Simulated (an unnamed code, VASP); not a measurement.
**One calculation of TiAl, two programs**

```
CELL_PARAMETERS angstrom
2.86726 0.00000 0.00000
-1.43363 2.48312 0.00000
0.00000 0.00000 4.67808
ATOMIC_POSITIONS crystal
Ti 0.07146 0.05231 0.02777
Al 0.33333 0.66667 0.50000
```

Change from the starting cell: all Ti atoms moved +0.225 Å, as atom 1 along Cartesian [1 1 1].

Alike in both runs: task single point; functional r2SCAN; k mesh 18 × 18 × 10; occupations gaussian, width 0.15 eV; no spin polarisation.

|  | VASP | unnamed code |
| --- | --- | --- |
| version | VASP 6.6.1 | unnamed code |
| potentials or method | VASP PAW PBE potentials, release 64 (Ti_sv, Al) | scalar-relativistic, plane waves, PAW |
| plane-wave cutoff (eV) | 550 | 500 |
| valence electrons in the cell | 15 | 15 |

```csv
,VASP,unnamed code,unnamed code less VASP
gap on the k mesh at the Fermi level (eV),none,none,-
pressure (GPa),0.1,0.0,-0.11
"traceless stress, the component that is largest in VASP (GPa)",-2.37,-2.37,0.000
rms of the force components (eV/Å),0.607,0.602,-0.0053
```

VASP's potentials were made for PBE, not for r2SCAN. Atom by atom the forces differ by 0.006 eV/Å (rms over components). A gap of «none» marks a metal or a gap that the smearing closes. The functional is the same, so the differences come from potentials, cutoffs and numerics.

Time and hardware:

|  | VASP | unnamed code |
| --- | --- | --- |
| wall time | not given | 53 s |
| run on | 1 core | 1 thread |
| processor | virtual AMD Turin | Intel Xeon 6975P-C (Granite Rapids) |
| launch command | `mpirun -np 1 vasp_std > vasp.out` | `dft run input.yaml --threads 1 --pin off --max-ram 2560MiB --backend cpu --events-out ev --progress --plain --runs-dir out` |

Each run was timed once on a shared host, so it is rough. A time includes anything else that the run computed. The unnamed code was a development build.
